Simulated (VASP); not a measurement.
# Ta4N3 (Pmmm) in VASP: single point with PBE

Aim: the single point of Ta4N3 with PBE.

Everything below comes from runs of VASP 6.6.1. Logs are shortened: lines on timing, memory, paths and dates and some standing lists are left out, and cuts for length are marked.

## Step 1: The cell of the first run

Symmetry: Pmmm, No. 47, orthorhombic system. Conventional cell: a = 4.170 Å, b = 4.810 Å, c = 5.705 Å, α = 90.00°, β = 90.00°, γ = 90.00°. Ta (site symmetry m) has 1 N at 1.31 Å and 1 Ta at 1.71 Å within 1.8 Å. Within 1.8 Å of N (site symmetry m2m) lie 2 Ta at 1.31 Å and 1 N at 1.60 Å. Within 4.3 Å of N (site symmetry mmm) lie 16 Ta at 3.17 to 4.30 Å and 10 N at 3.27 to 4.29 Å.

The cell was generated, and may not be a known phase.

## Step 2: Single point, PBE

File INCAR:

```
ALGO = Normal ; EDIFF = 1E-6
ENCUT = 700 ; GGA = PE
GGA_COMPAT = F ; ISIF = 2
ISMEAR = 0 ; LASPH = T
LCHARG = F ; LREAL = F
LWAVE = F ; NBANDS = 42
NELM = 120 ; PREC = Accurate
SIGMA = 0.1
```

File KPOINTS:

```
k-points
0
Gamma
  4 4 4
```

File POSCAR:

```
Ta4N3
1.0
    4.1698642300      0.0000000000      0.0000000000
    0.0000000000      4.8098710100      0.0000000000
    0.0000000000      0.0000000000      5.7046534000
Ta N
4 3
Direct
    0.2426681500      0.6777137400      0.0000000000
    0.7573318500      0.6777137400      0.0000000000
    0.7573318500      0.3222862600      0.0000000000
    0.2426681500      0.3222862600      0.0000000000
    0.5000000000      0.1662430000      0.0000000000
    0.5000000000      0.8337570000      0.0000000000
    0.5000000000      0.5000000000      0.5000000000
```

Potentials or basis: VASP PAW PBE potentials, release 64 (Ta_sv_GW, N).

Run with:

```bash
> cat potpaw_PBE.64/Ta_sv_GW/POTCAR potpaw_PBE.64/N/POTCAR > POTCAR
> mpirun -np 1 vasp_std > vasp.out
```

OUTCAR:

```text
EDIFF = 1E-6
   ENCUT = 700
   GGA = PE
   ISIF = 2
   ISMEAR = 0
   LASPH = T
   LREAL = F
   NELM = 120
   PREC = Accurate

 ion  position               nearest neighbor table
   1  0.243  0.678  0.000-   6 1.31   4 1.71   2 2.02   2 2.15   3 2.65   3 2.74   4 3.10
   2  0.757  0.678  0.000-   6 1.31   3 1.71   1 2.02   1 2.15   4 2.65   4 2.74   3 3.10
   3  0.757  0.322  0.000-   5 1.31   2 1.71   4 2.02   4 2.15   1 2.65   1 2.74   2 3.10
   4  0.243  0.322  0.000-   5 1.31   1 1.71   3 2.02   3 2.15   2 2.65   2 2.74   1 3.10
   5  0.500  0.166  0.000-   3 1.31   4 1.31   6 1.60
   6  0.500  0.834  0.000-   1 1.31   2 1.31   5 1.60
   7  0.500  0.500  0.500-

  LATTYP: Found a simple orthorhombic cell.
 ALAT       =     4.1698642300
 B/A-ratio  =     1.1534838414
 C/A-ratio  =     1.3680669406

  Lattice vectors:

 A1 = (   4.1698642300,   0.0000000000,   0.0000000000)
 A2 = (   0.0000000000,   4.8098710100,   0.0000000000)
 A3 = (   0.0000000000,   0.0000000000,   5.7046534000)

Analysis of symmetry for initial positions (statically):
=====================================================================
 Subroutine PRICEL returns:
 Original cell was already a primitive cell.

 Routine SETGRP: Setting up the symmetry group for a
 simple orthorhombic supercell.

 Subroutine GETGRP returns: Found  8 space group operations
 (whereof  8 operations were pure point group operations)
 out of a pool of  8 trial point group operations.

The static configuration has the point symmetry D_2h.

Analysis of symmetry for dynamics (positions and initial velocities):
=====================================================================
 Subroutine PRICEL returns:
 Original cell was already a primitive cell.

 Routine SETGRP: Setting up the symmetry group for a
 simple orthorhombic supercell.

 Subroutine GETGRP returns: Found  8 space group operations
 (whereof  8 operations were pure point group operations)
 out of a pool of  8 trial point group operations.

The dynamic configuration has the point symmetry D_2h.

 Subroutine INISYM returns: Found  8 space group operations
 (whereof  8 operations are pure point group operations),
 and found     1 'primitive' translations

----------------------------------------------------------------------------------------

                                     Primitive cell

  volume of cell :     114.4154

  direct lattice vectors                    reciprocal lattice vectors
     4.169864230  0.000000000  0.000000000     0.239815962  0.000000000  0.000000000
     0.000000000  4.809871010  0.000000000     0.000000000  0.207905783  0.000000000
     0.000000000  0.000000000  5.704653400     0.000000000  0.000000000  0.175295488

  length of vectors
     4.169864230  4.809871010  5.704653400     0.239815962  0.207905783  0.175295488

  position of ions in fractional coordinates (direct lattice)
     0.242668150  0.677713740  0.000000000
     0.757331850  0.677713740  0.000000000
     0.757331850  0.322286260  0.000000000
     0.242668150  0.322286260  0.000000000
     0.500000000  0.166243000  0.000000000
     0.500000000  0.833757000  0.000000000
     0.500000000  0.500000000  0.500000000

  ion indices of the primitive-cell ions
   primitive index   ion index
                 1           1
                 2           2
                 3           3
                 4           4
                 5           5
                 6           6
                 7           7

----------------------------------------------------------------------------------------

 KPOINTS: k-points

Automatic generation of k-mesh.
 Grid dimensions read from file:
 generate k-points for:    4    4    4

 Generating k-lattice:

  Cartesian coordinates                     Fractional coordinates (reciprocal lattice)
     0.059953990  0.000000000  0.000000000     0.250000000  0.000000000  0.000000000
     0.000000000  0.051976446  0.000000000     0.000000000  0.250000000  0.000000000
     0.000000000  0.000000000  0.043823872     0.000000000  0.000000000  0.250000000

  Length of vectors
     0.059953990  0.051976446  0.043823872

  Shift w.r.t. Gamma in fractional coordinates (k-lattice)
     0.000000000  0.000000000  0.000000000

 Subroutine IBZKPT returns following result:
 ===========================================

 Found     27 irreducible k-points:

 Following reciprocal coordinates:
            Coordinates               Weight
  0.000000  0.000000  0.000000      1.000000
  0.250000  0.000000  0.000000      2.000000
  0.500000  0.000000  0.000000      1.000000
  0.000000  0.250000  0.000000      2.000000
  0.250000  0.250000  0.000000      4.000000
  0.500000  0.250000  0.000000      2.000000
[... 16 lines left out ...]
  0.250000  0.250000  0.500000      4.000000
  0.500000  0.250000  0.500000      2.000000
 [... further k-points ...]
   k-points           NKPTS =     27   k-points in BZ     NKDIM =     27   number of bands    NBANDS=     42
   number of dos      NEDOS =    301   number of ions     NIONS =      7
   total plane-waves  NPLWV =  75600
   dimension x,y,z NGX =    36 NGY =   42 NGZ =   50
   dimension x,y,z NGXF=    72 NGYF=   84 NGZF=  100
   ions per type =               4   3
   NGX,Y,Z   is equivalent  to a cutoff of  14.35, 14.52, 14.57 a.u.
   NGXF,Y,Z  is equivalent  to a cutoff of  28.71, 29.03, 29.14 a.u.
 SYSTEM =  unknown system
   PREC   = accura    normal or accurate (medium, high low for compatibility)
   ISTART =      0    job   : 0-new  1-cont  2-samecut
   ICHARG =      2    charge: 1-file 2-atom 10-const
   ISPIN  =      1    spin polarized calculation?
   LNONCOLLINEAR =      F non collinear calculations
   LSORBIT =      F    spin-orbit coupling
   LASPH  =      T    aspherical Exc in radial PAW
   ENCUT  =  700.0 eV  51.45 Ry    7.17 a.u.   9.00 10.38 12.31*2*pi/ulx,y,z
   NELM   =    120;   NELMIN=  2; NELMDL= -5     # of ELM steps
   EDIFF  = 0.1E-05   stopping-criterion for ELM
   LREAL  =      F    real-space projection
   EDIFFG = 0.1E-04   stopping-criterion for IOM
   NSW    =      0    number of steps for IOM
   IBRION =     -1    ionic relax: 0-MD 1-quasi-New 2-CG
   NFREE  =      0    steps in history (QN), initial steepest desc. (CG)
   ISIF   =      2    stress and relaxation
   ISYM   =      2    0-nonsym 1-usesym 2-fastsym
   POTIM  = 0.5000    time-step for ionic-motion
   TEBEG  =    0.0;   TEEND  =   0.0 temperature during run
   PSTRESS=    0.0 pullay stress
   NELECT =      67.0000    total number of electrons
   NUPDOWN=      -1.0000    fix difference up-down
   EMIN   =  10.00;   EMAX   =-10.00  energy-range for DOS
   EFERMI =   0.00;   METHOD = LEGACY
   ISMEAR =     0;   SIGMA  =   0.10  broadening in eV -4-tet -1-fermi 0-gaus
   EFERMI_NEDOS =   21; number of points for ismear=-14 and -15
   IALGO  =     38    algorithm
   IMIX   =      4    mixing-type and parameters
     AMIX     =   0.40;   BMIX     =  1.00
     AMIX_MAG =   1.60;   BMIX_MAG =  1.00
  volume/ion in A,a.u.               =      16.35       110.30
  Fermi-wavevector in a.u.,A,eV,Ry     =   1.369635  2.588235 25.523175  1.875900
  Thomas-Fermi vector in A             =   2.495493
   LORBIT       =      0    0 simple, 1 ext, 2 COOP (PROOUT), +10 PAW based schemes
   GGA     = PE    functional components
   LHFCALC =     F    Hartree Fock is set to
   AEXX    =    0.0000 exact exchange contribution
   IVDW    =     0    specifies the selected vdW correction
   LEPSILON=     F    determine dielectric tensor
   LRPA    =     F    only Hartree local field effects (RPA)
 non-spin polarized calculation
 Gauss-broadening in eV      SIGMA  =   0.10
  energy-cutoff  :      700.00
  volume of cell :      114.42
 maximum number of plane-waves:      4848
 NGX is ok and might be reduce to    36
   NGX = 17   NGY = 21   NGZ = 25

 number of electron      67.0000002 magnetization

 Free energy of the ion-electron system (eV)
  ---------------------------------------------------
  ext. energy  EPLUGINS =         0.00000000
  ---------------------------------------------------
  free energy    TOTEN  =        30.56966907 eV

  energy without entropy =       30.59007616  energy(sigma->0) =       30.57987261

 E-fermi :   6.1929     XC(G=0): -10.1244

 val. band max:        6.1610600107   @ k =   0.5000   0.2500   0.2500
 cond. band min:       6.1972285793   @ k =   0.5000   0.5000   0.2500
 fundamental gap:      0.0361685686
 Fermi energy:         6.1929340537

 k-point     1 :       0.0000    0.0000    0.0000
  band No.  band energies     occupation
      1     -65.3678      2.00000
      2     -63.6992      2.00000
      3     -62.1368      2.00000
      4     -60.3658      2.00000
      5     -39.3392      2.00000
      6     -35.9855      2.00000
[... 34 lines left out ...]
     41      11.3521      0.00000
     42      12.6655      0.00000

 k-point     2 :       0.2500    0.0000    0.0000
  band No.  band energies     occupation
      1     -65.1418      2.00000
      2     -63.9645      2.00000
      3     -61.9007      2.00000
      4     -60.6421      2.00000
      5     -38.7408      2.00000
      6     -36.3143      2.00000
[... 34 lines left out ...]
     41      11.8003      0.00000
     42      11.8747      0.00000

 k-point     3 :       0.5000    0.0000    0.0000
  band No.  band energies     occupation
      1     -64.5937      2.00000
      2     -64.5508      2.00000
      3     -61.4003      2.00000
      4     -61.1818      2.00000
      5     -37.8790      2.00000
      6     -36.8844      2.00000
[... 897 lines left out ...]
      4     -60.6493      2.00000
      5     -38.6862      2.00000
      6     -36.2473      2.00000
[... 34 lines left out ...]
     41      10.7692      0.00000
     42      11.7371      0.00000

 k-point    24 :       0.5000    0.2500    0.5000
  band No.  band energies     occupation
      1     -64.5889      2.00000
      2     -64.5462      2.00000
      3     -61.4081      2.00000
      4     -61.1891      2.00000
      5     -37.8099      2.00000
      6     -36.8204      2.00000
[... 34 lines left out ...]
     41      10.4877      0.00000
     42      10.6757      0.00000

 [... further k-points ...]

------------------------ aborting loop because EDIFF is reached ----------------------------------------

  FORCE on cell =-STRESS in cart. coord.  units (eV):
  Direction    XX          YY          ZZ          XY          YZ          ZX
  --------------------------------------------------------------------------------------
  -------------------------------------------------------------------------------------
  Total      407.9993395    348.8149777    -12.7726080     -0.0000000      0.0000000      0.0000000
  in kB     5713.2790315   4884.5110885   -178.8568423     -0.0000000      0.0000000      0.0000000
  external PRESSURE =    3472.9777592 kB  Pullay stress =       0.0000000 kB

 VOLUME and BASIS-vectors are now :
 -----------------------------------------------------------------------------
  energy-cutoff  :      700.00
  volume of cell :      114.42
      direct lattice vectors                 reciprocal lattice vectors
     4.169864230  0.000000000  0.000000000     0.239815962  0.000000000  0.000000000
     0.000000000  4.809871010  0.000000000     0.000000000  0.207905783  0.000000000
     0.000000000  0.000000000  5.704653400     0.000000000  0.000000000  0.175295488

 POSITION                                       TOTAL-FORCE (eV/Angst)
 -----------------------------------------------------------------------------------
      1.01189      3.25972      0.00000       -52.791938     18.674658      0.000000
      3.15797      3.25972      0.00000        52.791938     18.674658      0.000000
      3.15797      1.55016      0.00000        52.791938    -18.674658      0.000000
      1.01189      1.55016      0.00000       -52.791938    -18.674658      0.000000
      2.08493      0.79961      0.00000         0.000000    -69.202050      0.000000
      2.08493      4.01026      0.00000         0.000000     69.202050     -0.000000
      2.08493      2.40494      2.85233         0.000000      0.000000      0.000000
 -----------------------------------------------------------------------------------
    total drift:                                0.000000      0.000000      0.000000

  FREE ENERGIE OF THE ION-ELECTRON SYSTEM (eV)
  ---------------------------------------------------
  free  energy   TOTEN  =        30.5696690724 eV

  energy  without entropy=       30.5900761560  energy(sigma->0) =       30.57987261
```

It took 3.1 min on 1 thread of Intel Xeon 6975P-C (Granite Rapids), shared host; peak memory 0.35 GiB.

Results:

* Free energy: 30.5697 eV
* Pressure: 347.3 GPa
* Largest force: 69.202 eV/Å
* Band gap on the k mesh: zero (an odd number of electrons rules out a gap without spin polarisation)

Forces on the atoms (eV/Å):
```
Ta  -52.792  18.675   0.000
Ta   52.792  18.675   0.000
Ta   52.792 -18.675   0.000
Ta  -52.792 -18.675   0.000
N     0.000 -69.202   0.000
N     0.000  69.202   0.000
N     0.000   0.000   0.000
```

Caveat: the k points lie up to 0.38 Å⁻¹ apart, too coarse for converged energies and pressures of a metal; atoms lie so close that the PAW spheres overlap strongly, which falsifies energies and pressures; spin-orbit coupling is left out, which moves the levels of the heavy elements; an odd number of electrons without spin polarisation forces a metal; a magnetic or distorted state may lie lower.

The gap in the log of VASP goes by the Fermi energy; the results here count the filled bands.